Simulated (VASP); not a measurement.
# V in VASP: notebook

The runs below take V through electric field gradients, density of states, with PBE.

All numbers are computed with VASP 6.6.1; they aren't measurements. Logs are shortened: lines on timing, memory, paths and dates and some standing lists are left out, and cuts for length are marked.

### 1 The cell of the first run

The structure is tetragonal, space group I4/mmm (No. 139). Conventional cell: a = 2.953 Å, b = 2.953 Å, c = 2.998 Å, α = 90.00°, β = 90.00°, γ = 90.00°. Within 3.4 Å of V (site symmetry 4/mmm) lie 14 V at 2.57 to 3.00 Å.

### 2 Electric field gradients, PBE, collinear spin, ferromagnetic start (x and y stretched by -1.5 %, z held)

INCAR

```
ALGO = Normal
EDIFF = 1E-8
ENCUT = 520
GGA = PE
ISIF = 2
ISMEAR = -1
ISPIN = 2
LASPH = True
LCHARG = False
LEFG = True
LMAXMIX = 4
LORBIT = 11
LREAL = False
LWAVE = False
MAGMOM = 1.5
NBANDS = 16
NELM = 150
PREC = Accurate
SIGMA = 0.05
```

KPOINTS

```
k-points
0
Gamma
  16 16 16
```

POSCAR

```
V
1.0
   -1.4763836744      1.4763836744      1.4988666745
    1.4763836744     -1.4763836744      1.4988666745
    1.4763836744      1.4763836744     -1.4988666745
V
1
Direct
    0.0000000000      0.0000000000      0.0000000000
```

Potentials or basis: VASP PAW PBE potentials, release 64 (V_sv).

Command:

```
cat potpaw_PBE.64/V_sv/POTCAR > POTCAR
mpirun -np 1 vasp_std > vasp.out
```

OUTCAR:

```text
EDIFF = 1E-8
   ENCUT = 520
   GGA = PE
   ISIF = 2
   ISMEAR = -1
   ISPIN = 2
   LASPH = True
   LORBIT = 11
   LREAL = False
   NELM = 150
   PREC = Accurate

 ion  position               nearest neighbor table
   1  0.000  0.000  0.000-

  LATTYP: Found a body centered tetragonal cell.
 ALAT       =     2.9527673488
 C/A-ratio  =     1.0152284264

  Lattice vectors:

 A1 = (  -1.4763836744,   1.4763836744,   1.4988666745)
 A2 = (   1.4763836744,  -1.4763836744,   1.4988666745)
 A3 = (   1.4763836744,   1.4763836744,  -1.4988666745)

Analysis of symmetry for initial positions (statically):
=====================================================================
 Subroutine PRICEL returns:
 Original cell was already a primitive cell.

 Routine SETGRP: Setting up the symmetry group for a
 body centered tetragonal supercell.

 Subroutine GETGRP returns: Found 16 space group operations
 (whereof 16 operations were pure point group operations)
 out of a pool of 16 trial point group operations.

The static configuration has the point symmetry D_4h.

Analysis of symmetry for dynamics (positions and initial velocities):
=====================================================================
 Subroutine PRICEL returns:
 Original cell was already a primitive cell.

 Routine SETGRP: Setting up the symmetry group for a
 body centered tetragonal supercell.

 Subroutine GETGRP returns: Found 16 space group operations
 (whereof 16 operations were pure point group operations)
 out of a pool of 16 trial point group operations.

The dynamic configuration has the point symmetry D_4h.

Analysis of structural, dynamic, and magnetic symmetry:
=====================================================================
 Subroutine PRICEL returns:
 Original cell was already a primitive cell.

 Routine SETGRP: Setting up the symmetry group for a
 body centered tetragonal supercell.

 Subroutine GETGRP returns: Found 16 space group operations
 (whereof 16 operations were pure point group operations)
 out of a pool of 16 trial point group operations.

The overall configuration has the point symmetry D_4h.

 Subroutine INISYM returns: Found 16 space group operations
 (whereof 16 operations are pure point group operations),
 and found     1 'primitive' translations

[... 145 lines left out ...]

 spin component 1

 k-point     1 :       0.0000    0.0000    0.0000
  band No.  band energies     occupation
      1     -53.5979      1.00000
      2     -26.8475      1.00000
      3     -26.8475      1.00000
      4     -26.8467      1.00000
      5       3.4389      1.00000
      6      10.4657      0.00059
[... 435 lines left out ...]
      5       3.6031      1.00000
      6      10.3923      0.00258
[... 8 lines left out ...]
     15      38.4919      0.00000
     16      40.7139      0.00000

 [... further k-points ...]

 spin component 2

 k-point     1 :       0.0000    0.0000    0.0000
  band No.  band energies     occupation
      1     -53.5978      1.00000
      2     -26.8475      1.00000
      3     -26.8475      1.00000
      4     -26.8467      1.00000
      5       3.4389      1.00000
      6      10.4658      0.00059
[... 435 lines left out ...]
      5       3.6031      1.00000
      6      10.3923      0.00258
[... 8 lines left out ...]
     15      38.4919      0.00000
     16      40.7139      0.00000

 [... further k-points ...]

------------------------ aborting loop because EDIFF is reached ----------------------------------------

  FORCE on cell =-STRESS in cart. coord.  units (eV):
  Direction    XX          YY          ZZ          XY          YZ          ZX
  --------------------------------------------------------------------------------------
  -------------------------------------------------------------------------------------
  Total        0.5420355      0.5420355      0.4017118      0.0000000     -0.0000000     -0.0000000
  in kB       66.4533418     66.4533418     49.2497173      0.0000000     -0.0000000     -0.0000000
  external PRESSURE =      60.7188003 kB  Pullay stress =       0.0000000 kB

 VOLUME and BASIS-vectors are now :
 -----------------------------------------------------------------------------
  energy-cutoff  :      520.00
  volume of cell :       13.07
      direct lattice vectors                 reciprocal lattice vectors
    -1.476383674  1.476383674  1.498866675     0.000000000  0.338665354  0.333585374
     1.476383674 -1.476383674  1.498866675     0.338665354  0.000000000  0.333585374
     1.476383674  1.476383674 -1.498866675     0.338665354  0.338665354  0.000000000

 POSITION                                       TOTAL-FORCE (eV/Angst)
 -----------------------------------------------------------------------------------
      0.00000      0.00000      0.00000        -0.000000      0.000000      0.000000
 -----------------------------------------------------------------------------------
    total drift:                                0.000000     -0.000000      0.000000

  FREE ENERGIE OF THE ION-ELECTRON SYSTEM (eV)
  ---------------------------------------------------
  free  energy   TOTEN  =        -8.9883197933 eV

  energy  without entropy=       -8.9725006059  energy(sigma->0) =       -8.98041020

 Electric field gradients (V/A^2)
---------------------------------------------------------------------
 ion       V_xx      V_yy      V_zz      V_xy      V_xz      V_yz
---------------------------------------------------------------------
   1      -0.220    -0.220     0.440     0.002     0.002     0.002
---------------------------------------------------------------------

 Electric field gradients after diagonalization (V/A^2)
 (convention: |V_zz| > |V_xx| > |V_yy|)
----------------------------------------------------------------------
 ion       V_xx      V_yy      V_zz     asymmetry (V_yy - V_xx)/ V_zz
----------------------------------------------------------------------
   1      -0.222    -0.218     0.440       0.008
----------------------------------------------------------------------

           NMR quadrupolar parameters

 Cq : quadrupolar parameter    Cq=e*Q*V_zz/h
 eta: asymmetry parameters     (V_yy - V_xx)/ V_zz
 Q  : nuclear electric quadrupole moment in mb (millibarn)
----------------------------------------------------------------------
 ion       Cq(MHz)       eta       Q (mb)
----------------------------------------------------------------------
   1       0.001       0.008       1.000
----------------------------------------------------------------------

 total charge

# of ion       s       p       d       tot
------------------------------------------
    1        2.350   6.233   3.122  11.705

 magnetization (x)

# of ion       s       p       d       tot
------------------------------------------
    1        0.000   0.000   0.000   0.000
```

OSZICAR:

```text
N       E                     dE             d eps       ncg     rms          rms(c)
DAV:   1     0.918802422188E+02    0.91880E+02   -0.64428E+03 22568   0.894E+02
DAV:   2    -0.849072711060E+01   -0.10037E+03   -0.96201E+02 24656   0.272E+02
DAV:   3    -0.999696271605E+01   -0.15062E+01   -0.15040E+01 25256   0.361E+01
DAV:   4    -0.100025690518E+02   -0.56063E-02   -0.56063E-02 26336   0.232E+00
DAV:   5    -0.100026156214E+02   -0.46570E-04   -0.46570E-04 25664   0.196E-01    0.198E+01
DAV:   6    -0.898687621873E+01    0.10157E+01   -0.14972E+00 22864   0.208E+01    0.273E+00
DAV:   7    -0.898834932473E+01   -0.14731E-02   -0.76330E-02 25416   0.269E+00    0.184E+00
DAV:   8    -0.899011466644E+01   -0.17653E-02   -0.49519E-03 23672   0.850E-01    0.901E-01
DAV:   9    -0.898797753287E+01    0.21371E-02   -0.14262E-03 25608   0.449E-01    0.200E-01
DAV:  10    -0.898828620348E+01   -0.30867E-03   -0.69893E-04 24776   0.246E-01    0.472E-02
DAV:  11    -0.898831198210E+01   -0.25779E-04   -0.54392E-05 25968   0.657E-02    0.194E-02
DAV:  12    -0.898831904524E+01   -0.70631E-05   -0.43613E-06 23416   0.215E-02    0.659E-03
DAV:  13    -0.898831943749E+01   -0.39225E-06   -0.15762E-07 25560   0.404E-03    0.282E-03
DAV:  14    -0.898831963120E+01   -0.19371E-06   -0.35029E-08 24680   0.136E-03    0.154E-03
DAV:  15    -0.898831978595E+01   -0.15475E-06   -0.59841E-08 25096   0.137E-03    0.348E-04
DAV:  16    -0.898831979694E+01   -0.10992E-07   -0.31790E-09 11592   0.474E-04    0.868E-05
DAV:  17    -0.898831979328E+01    0.36594E-08   -0.18300E-10 11376   0.138E-04
   1 F= -.89883198E+01 E0= -.89804102E+01  d E =-.158192E-01  mag=     0.0000
```

stdout:

```text
POSCAR found type information on POSCAR V
 POSCAR found :  1 types and       1 ions
 scaLAPACK will be used
 LDA part: xc-table for (Slater+PW92), standard interpolation
 POSCAR, INCAR and KPOINTS ok, starting setup
 FFT: planning ... GRIDC
 FFT: planning ... GRID_SOFT
 FFT: planning ... GRID
 WAVECAR not read
 entering main loop
ion   1
```

Wall time 91 s (1 thread of AMD EPYC 9R45 (Zen 5), shared host); peak memory 0.19 GiB.

What came out:

* Free energy: -8.9883 eV
* Pressure: 6.1 GPa
* Net moment: 0.00 μB per cell
* Valence electrons inside the program's atomic spheres: V 11.71

Levels at points of the mesh, in eV from the Fermi level:
Spin up:
```csv
k point,band 2,band 3,band 4,band 5,band 6,band 7,band 8,band 9,band 10,band 11
"(0.00, 0.00, 0.00)",-36.94,-36.94,-36.94,-6.66,0.37,0.37,0.50,2.42,2.57,20.51
"(0.50, 0.00, 0.00)",-37.93,-37.24,-36.95,-3.28,-1.14,1.70,2.45,2.87,4.26,10.50
"(0.50, 0.50, 0.00)",-37.93,-37.26,-36.96,-3.29,-1.29,1.83,2.60,2.92,4.28,10.64
"(0.50, 0.50, 0.50)",-37.63,-37.60,-37.60,-3.16,-3.12,3.84,3.87,3.87,10.15,10.66
```
Spin down:
| k point | band 2 | band 3 | band 4 | band 5 | band 6 | band 7 | band 8 | band 9 | band 10 | band 11 |
| --- | --- | --- | --- | --- | --- | --- | --- | --- | --- | --- |
| (0.00, 0.00, 0.00) | -36.94 | -36.94 | -36.94 | -6.66 | 0.37 | 0.37 | 0.50 | 2.42 | 2.57 | 20.51 |
| (0.50, 0.00, 0.00) | -37.93 | -37.24 | -36.95 | -3.28 | -1.14 | 1.70 | 2.45 | 2.87 | 4.26 | 10.50 |
| (0.50, 0.50, 0.00) | -37.93 | -37.26 | -36.96 | -3.29 | -1.29 | 1.83 | 2.60 | 2.92 | 4.28 | 10.64 |
| (0.50, 0.50, 0.50) | -37.63 | -37.60 | -37.60 | -3.16 | -3.12 | 3.84 | 3.87 | 3.87 | 10.15 | 10.66 |

Electric field gradients, principal values (V/Å²):
```
atom   least  middle  greatest (by size)
 1 V  -0.218  -0.222               0.440
```

Caveat: the cell differs from its parent crystal (x and y stretched by -1.5 %, z held); without QUAD_EFG the Cq values of the log hold for a quadrupole moment of 1 mb, not for the nuclei.

(Part 1 of 2 ends here.)
